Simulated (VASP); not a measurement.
# Ga2O3 (v.b) (R-3c) in VASP: single point with PBE

Aim: the single point of Ga2O3 (v.b) with PBE.

Everything below comes from runs of VASP 6.6.1. Logs are shortened: lines on timing, memory, paths and dates and some standing lists are left out, and cuts for length are marked.

### 1 The cell of the first run

It takes space group R-3c (No. 167, trigonal). Conventional cell: a = 5.058 Å, b = 5.058 Å, c = 13.624 Å, α = 90.00°, β = 90.00°, γ = 120.00°. Within 2.6 Å of Ga (site symmetry 3) lie 6 O at 1.95 to 2.10 Å. Within 2.6 Å of O (site symmetry 2) lie 4 Ga at 1.95 to 2.10 Å.

### 2 Single point, PBE

INCAR

```
ALGO     = Normal         # electronic algorithm
EDIFF    = 1E-6           # SCF threshold, eV
ENCUT    = 600            # plane-wave cutoff, eV
GGA      = PE             # functional
GGA_COMPAT= F            
ISIF     = 2              # what is computed and relaxed
ISMEAR   = 0              # smearing method
LASPH    = T              # aspherical terms in the spheres
LCHARG   = F              # write CHGCAR
LREAL    = F              # projectors in reciprocal space
LWAVE    = F              # write WAVECAR
NBANDS   = 55             # bands
NELM     = 120            # most SCF steps
PREC     = Accurate       # precision mode
SIGMA    = 0.02           # smearing width, eV
```

KPOINTS

```
k-points
0
Gamma
  6 6 6
```

POSCAR

```
Ga2O3
1.0
    2.5289757159      1.4601048272      4.5413217335
   -2.5289757159      1.4601048272      4.5413217335
    0.0000000000     -2.9202096038      4.5413217498
Ga O
4 6
Direct
    0.3558414587      0.3558414587      0.3558414587
    0.1441585413      0.1441585413      0.1441585413
    0.6441585413      0.6441585413      0.6441585413
    0.8558414587      0.8558414587      0.8558414587
    0.5531021178      0.9468978822      0.2500000000
    0.2500000000      0.5531021178      0.9468978822
    0.9468978822      0.2500000000      0.5531021178
    0.4468978822      0.0531021178      0.7500000000
    0.7500000000      0.4468978822      0.0531021178
    0.0531021178      0.7500000000      0.4468978822
```

Potentials or basis: VASP PAW PBE potentials, release 64 (Ga_d, O).

The run is started by

```console
$ cat potpaw_PBE.64/Ga_d/POTCAR potpaw_PBE.64/O/POTCAR > POTCAR
$ mpirun -np 1 vasp_std > vasp.out
```

OUTCAR:

```text
EDIFF = 1E-6
   ENCUT = 600
   GGA = PE
   ISIF = 2
   ISMEAR = 0
   LASPH = T
   LREAL = F
   NELM = 120
   PREC = Accurate

 ion  position               nearest neighbor table
   1  0.356  0.356  0.356-   9 1.95   8 1.95  10 1.95   7 2.10   6 2.10   5 2.10   2 2.88
   2  0.144  0.144  0.144-  10 1.95   8 1.95   9 1.95   6 2.10   7 2.10   5 2.10   1 2.88
   3  0.644  0.644  0.644-   6 1.95   5 1.95   7 1.95  10 2.10   9 2.10   8 2.10   4 2.88
   4  0.856  0.856  0.856-   7 1.95   5 1.95   6 1.95   9 2.10  10 2.10   8 2.10   3 2.88
   5  0.553  0.947  0.250-   3 1.95   4 1.95   1 2.10   2 2.10
   6  0.250  0.553  0.947-   3 1.95   4 1.95   2 2.10   1 2.10
   7  0.947  0.250  0.553-   4 1.95   3 1.95   1 2.10   2 2.10
   8  0.447  0.053  0.750-   1 1.95   2 1.95   3 2.10   4 2.10
   9  0.750  0.447  0.053-   1 1.95   2 1.95   4 2.10   3 2.10
  10  0.053  0.750  0.447-   2 1.95   1 1.95   3 2.10   4 2.10

  LATTYP: Found a trigonal (rhomboedric) cell.
 ALAT       =     5.3991876579
 COS(alpha) =     0.5612041928

  Lattice vectors:

 A1 = (   2.5289757159,   1.4601048272,   4.5413217335)
 A2 = (  -2.5289757159,   1.4601048272,   4.5413217335)
 A3 = (   0.0000000000,  -2.9202096038,   4.5413217498)

Analysis of symmetry for initial positions (statically):
=====================================================================
 Subroutine PRICEL returns:
 Original cell was already a primitive cell.

 Routine SETGRP: Setting up the symmetry group for a
 trigonal (rhombohedral) supercell.

 Subroutine GETGRP returns: Found 12 space group operations
 (whereof  6 operations were pure point group operations)
 out of a pool of 12 trial point group operations.

The static configuration has the point symmetry S_6 .
 The point group associated with its full space group is D_3d.

Analysis of symmetry for dynamics (positions and initial velocities):
=====================================================================
 Subroutine PRICEL returns:
 Original cell was already a primitive cell.

 Routine SETGRP: Setting up the symmetry group for a
 trigonal (rhombohedral) supercell.

 Subroutine GETGRP returns: Found 12 space group operations
 (whereof  6 operations were pure point group operations)
 out of a pool of 12 trial point group operations.

The dynamic configuration has the point symmetry S_6 .
 The point group associated with its full space group is D_3d.

 Subroutine INISYM returns: Found 12 space group operations
 (whereof  6 operations are pure point group operations),
 and found     1 'primitive' translations

----------------------------------------------------------------------------------------

                                     Primitive cell

  volume of cell :     100.6149

  direct lattice vectors                    reciprocal lattice vectors
     2.528975716  1.460104827  4.541321734     0.197708502  0.114147057  0.073400070
    -2.528975716  1.460104827  4.541321734    -0.197708502  0.114147057  0.073400070
     0.000000000 -2.920209604  4.541321750     0.000000000 -0.228294113  0.073400071

  length of vectors
     5.399187658  5.399187658  5.399187658     0.239803612  0.239803612  0.239803612

  position of ions in fractional coordinates (direct lattice)
     0.355841459  0.355841459  0.355841459
     0.144158541  0.144158541  0.144158541
     0.644158541  0.644158541  0.644158541
     0.855841459  0.855841459  0.855841459
     0.553102118  0.946897882  0.250000000
     0.250000000  0.553102118  0.946897882
     0.946897882  0.250000000  0.553102118
     0.446897882  0.053102118  0.750000000
     0.750000000  0.446897882  0.053102118
     0.053102118  0.750000000  0.446897882

  ion indices of the primitive-cell ions
   primitive index   ion index
                 1           1
                 2           2
                 3           3
                 4           4
                 5           5
                 6           6
                 7           7
                 8           8
                 9           9
                10          10

----------------------------------------------------------------------------------------

 KPOINTS: k-points

Automatic generation of k-mesh.
 Grid dimensions read from file:
 generate k-points for:    6    6    6

 Generating k-lattice:

  Cartesian coordinates                     Fractional coordinates (reciprocal lattice)
     0.032951417  0.019024510  0.012233345     0.166666667  0.000000000  0.000000000
    -0.032951417  0.019024510  0.012233345     0.000000000  0.166666667  0.000000000
     0.000000000 -0.038049019  0.012233345     0.000000000  0.000000000  0.166666667

  Length of vectors
     0.039967269  0.039967269  0.039967269

  Shift w.r.t. Gamma in fractional coordinates (k-lattice)
     0.000000000  0.000000000  0.000000000

 Subroutine IBZKPT returns following result:
 ===========================================

 Found     32 irreducible k-points:

 Following reciprocal coordinates:
            Coordinates               Weight
  0.000000  0.000000  0.000000      1.000000
  0.166667 -0.000000  0.000000      6.000000
  0.333333 -0.000000  0.000000      6.000000
  0.500000  0.000000  0.000000      3.000000
  0.166667  0.166667  0.000000      6.000000
  0.333333  0.166667  0.000000     12.000000
[... 16 lines left out ...]
  0.500000  0.500000  0.166667      6.000000
 -0.333333  0.500000  0.166667     12.000000
 [... further k-points ...]
   k-points           NKPTS =     32   k-points in BZ     NKDIM =     32   number of bands    NBANDS=     55
   number of dos      NEDOS =    301   number of ions     NIONS =     10
   total plane-waves  NPLWV = 110592
   dimension x,y,z NGX =    48 NGY =   48 NGZ =   48
   dimension x,y,z NGXF=    96 NGYF=   96 NGZF=   96
   ions per type =               4   6
   NGX,Y,Z   is equivalent  to a cutoff of  14.78, 14.78, 14.78 a.u.
   NGXF,Y,Z  is equivalent  to a cutoff of  29.56, 29.56, 29.56 a.u.
 SYSTEM =  unknown system
   PREC   = accura    normal or accurate (medium, high low for compatibility)
   ISTART =      0    job   : 0-new  1-cont  2-samecut
   ICHARG =      2    charge: 1-file 2-atom 10-const
   ISPIN  =      1    spin polarized calculation?
   LNONCOLLINEAR =      F non collinear calculations
   LSORBIT =      F    spin-orbit coupling
   LASPH  =      T    aspherical Exc in radial PAW
   ENCUT  =  600.0 eV  44.10 Ry    6.64 a.u.  10.78 10.78 10.78*2*pi/ulx,y,z
   NELM   =    120;   NELMIN=  2; NELMDL= -5     # of ELM steps
   EDIFF  = 0.1E-05   stopping-criterion for ELM
   LREAL  =      F    real-space projection
   EDIFFG = 0.1E-04   stopping-criterion for IOM
   NSW    =      0    number of steps for IOM
   IBRION =     -1    ionic relax: 0-MD 1-quasi-New 2-CG
   NFREE  =      0    steps in history (QN), initial steepest desc. (CG)
   ISIF   =      2    stress and relaxation
   ISYM   =      2    0-nonsym 1-usesym 2-fastsym
   POTIM  = 0.5000    time-step for ionic-motion
   TEBEG  =    0.0;   TEEND  =   0.0 temperature during run
   PSTRESS=    0.0 pullay stress
   NELECT =      88.0000    total number of electrons
   NUPDOWN=      -1.0000    fix difference up-down
   EMIN   =  10.00;   EMAX   =-10.00  energy-range for DOS
   EFERMI =   0.00;   METHOD = LEGACY
   ISMEAR =     0;   SIGMA  =   0.02  broadening in eV -4-tet -1-fermi 0-gaus
   EFERMI_NEDOS =   21; number of points for ismear=-14 and -15
   IALGO  =     38    algorithm
   IMIX   =      4    mixing-type and parameters
     AMIX     =   0.40;   BMIX     =  1.00
     AMIX_MAG =   1.60;   BMIX_MAG =  1.00
  volume/ion in A,a.u.               =      10.06        67.90
  Fermi-wavevector in a.u.,A,eV,Ry     =   1.565603  2.958561 33.349415  2.451113
  Thomas-Fermi vector in A             =   2.668055
   LORBIT       =      0    0 simple, 1 ext, 2 COOP (PROOUT), +10 PAW based schemes
   GGA     = PE    functional components
   LHFCALC =     F    Hartree Fock is set to
   AEXX    =    0.0000 exact exchange contribution
   IVDW    =     0    specifies the selected vdW correction
   LEPSILON=     F    determine dielectric tensor
   LRPA    =     F    only Hartree local field effects (RPA)
 non-spin polarized calculation
 Gauss-broadening in eV      SIGMA  =   0.02
  energy-cutoff  :      600.00
  volume of cell :      100.61
 maximum number of plane-waves:      3378
 NGX is ok and might be reduce to    48
   NGX = 21   NGY = 21   NGZ = 21

 number of electron      88.0000001 magnetization

 Free energy of the ion-electron system (eV)
  ---------------------------------------------------
  ext. energy  EPLUGINS =         0.00000000
  ---------------------------------------------------
  free energy    TOTEN  =       -59.40831432 eV

  energy without entropy =      -59.40831432  energy(sigma->0) =      -59.40831432

 E-fermi :   4.2200     XC(G=0): -11.9612

 val. band max:        4.1020396782   @ k =  -0.1667   0.1667   0.0000
 cond. band min:       6.4930586883   @ k =   0.0000   0.0000   0.0000
 fundamental gap:      2.3910190100
 Fermi energy:         4.2199519057

 k-point     1 :       0.0000    0.0000    0.0000
  band No.  band energies     occupation
      1     -14.5799      2.00000
      2     -12.7214      2.00000
      3     -12.7214      2.00000
      4     -12.6979      2.00000
      5     -12.6792      2.00000
      6     -12.6792      2.00000
[... 47 lines left out ...]
     54      14.9930      0.00000
     55      16.0644      0.00000

 k-point     2 :       0.1667   -0.0000    0.0000
  band No.  band energies     occupation
      1     -14.4620      2.00000
      2     -12.8440      2.00000
      3     -12.7334      2.00000
      4     -12.7287      2.00000
      5     -12.6883      2.00000
      6     -12.6681      2.00000
[... 47 lines left out ...]
     54      15.5912      0.00000
     55      15.8879      0.00000

 k-point     3 :       0.3333   -0.0000    0.0000
  band No.  band energies     occupation
      1     -14.1325      2.00000
      2     -13.1914      2.00000
      3     -12.7648      2.00000
      4     -12.7552      2.00000
      5     -12.6952      2.00000
      6     -12.6801      2.00000
[... 1152 lines left out ...]
 k-point    23 :       0.5000    0.5000    0.1667
  band No.  band energies     occupation
      1     -13.7949      2.00000
      2     -13.2612      2.00000
      3     -12.9786      2.00000
      4     -12.8172      2.00000
      5     -12.7581      2.00000
      6     -12.6855      2.00000
[... 47 lines left out ...]
     54      16.0192      0.00000
     55      16.1035      0.00000

 k-point    24 :      -0.3333    0.5000    0.1667
  band No.  band energies     occupation
      1     -13.6169      2.00000
      2     -13.3274      2.00000
      3     -13.0407      2.00000
      4     -12.9262      2.00000
      5     -12.7154      2.00000
      6     -12.6765      2.00000
[... 47 lines left out ...]
     54      15.8534      0.00000
     55      16.1428      0.00000

 [... further k-points ...]
[... 5 lines left out ...]
  --------------------------------------------------------------------------------------
  -------------------------------------------------------------------------------------
  Total        0.4470661      0.4470661      0.3737522     -0.0000000     -0.0000000     -0.0000000
  in kB        7.1190181      7.1190181      5.9515774     -0.0000000     -0.0000000     -0.0000000
  external PRESSURE =       6.7298712 kB  Pullay stress =       0.0000000 kB

 VOLUME and BASIS-vectors are now :
 -----------------------------------------------------------------------------
  energy-cutoff  :      600.00
  volume of cell :      100.61
      direct lattice vectors                 reciprocal lattice vectors
     2.528975716  1.460104827  4.541321734     0.197708502  0.114147057  0.073400070
    -2.528975716  1.460104827  4.541321734    -0.197708502  0.114147057  0.073400070
     0.000000000 -2.920209604  4.541321750     0.000000000 -0.228294113  0.073400071

 POSITION                                       TOTAL-FORCE (eV/Angst)
 -----------------------------------------------------------------------------------
      0.00000      0.00000      4.84797         0.000000      0.000000      0.012194
      0.00000      0.00000      1.96401         0.000000     -0.000000     -0.012194
      0.00000      0.00000      8.77599         0.000000     -0.000000     -0.012194
      0.00000      0.00000     11.65995         0.000000      0.000000      0.012194
     -0.99590      1.46010      7.94731         0.001764      0.000000      0.000000
     -0.76654     -1.59253      7.94731        -0.000882      0.001527     -0.000000
      1.76244      0.13242      7.94731        -0.000882     -0.001527      0.000000
      0.99590     -1.46010      5.67665        -0.001764      0.000000     -0.000000
      0.76654      1.59253      5.67665         0.000882     -0.001527      0.000000
     -1.76244     -0.13242      5.67665         0.000882      0.001527     -0.000000
 -----------------------------------------------------------------------------------
    total drift:                               -0.000000     -0.000000      0.000000

  FREE ENERGIE OF THE ION-ELECTRON SYSTEM (eV)
  ---------------------------------------------------
  free  energy   TOTEN  =       -59.4083143210 eV

  energy  without entropy=      -59.4083143210  energy(sigma->0) =      -59.40831432
```

Run time: 9.8 min. Hardware: 1 thread of Intel Xeon 8259CL, shared host; peak memory 0.4 GiB.

Results:

```
Free energy            : -59.4083 eV
Pressure               : 0.7 GPa
Largest force          : 0.012 eV/Å
Band gap on the k mesh : 2.39 eV, indirect (least direct gap 2.62 eV)
```

Forces on the atoms (eV/Å):
```
Ga   0.000  0.000  0.012
Ga   0.000  0.000 -0.012
Ga   0.000  0.000 -0.012
Ga   0.000  0.000  0.012
O    0.002  0.000  0.000
O   -0.001  0.002  0.000
O   -0.001 -0.002  0.000
O   -0.002  0.000  0.000
O    0.001 -0.002  0.000
O    0.001  0.002  0.000
```

Levels at points of the mesh, in eV from the valence-band top:
```
           k point  band 41  band 42  band 43  band 44  band 45  band 46  band 47  band 48
(0.00, 0.00, 0.00)    -0.32    -0.31    -0.23    -0.23     2.39     6.30     6.55     8.50
(0.50, 0.00, 0.00)    -0.93    -0.93    -0.15    -0.15     6.00     6.00     6.37     6.37
(0.50, 0.50, 0.00)    -0.82    -0.69    -0.25    -0.15     6.12     6.34     7.23     7.26
(0.50, 0.50, 0.50)    -0.29    -0.29    -0.29    -0.29     5.47     5.47     7.48     7.48
```

A k mesh can miss the band edges.
